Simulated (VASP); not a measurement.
A run of VASP 6.6.1:

INCAR

```
PREC = Accurate
ENCUT = 520
EDIFF = 1E-7
ISMEAR = 0
SIGMA = 0.15
LREAL = False
LASPH = True
NELM = 60
ALGO = Fast
ISIF = 2
LWAVE = False
LCHARG = False
GGA = PS
NBANDS = 13
```

KPOINTS

```
regular mesh
0
Gamma
  24 24 22
```

Contents of POSCAR:

```
Ge
1.0
    1.3826056148     -2.4061236855      0.0000000000
    1.3826056148      2.4061236855      0.0000000000
    0.0000000000      0.0000000000      2.6427277819
Ge
1
Direct
    0.5000000000      0.5000000000      0.0000000000
```

Potentials or basis: VASP PAW PBE potentials, release 64 (Ge_d).

Run with:

```sh
$ cat potpaw_PBE.64/Ge_d/POTCAR > POTCAR
$ mpirun -np 1 vasp_std > vasp.out
```

Hardware: 1 thread of AMD EPYC 9755 128-Core Processor, on a shared host.

Problem. Estimate the wall time of this run.

Solution. Run time: 5.7 min on 1 thread of AMD EPYC 9755 128-Core Processor (shared host), peak memory 0.44 GiB. Counts: scf iterations 13, k points 1884.
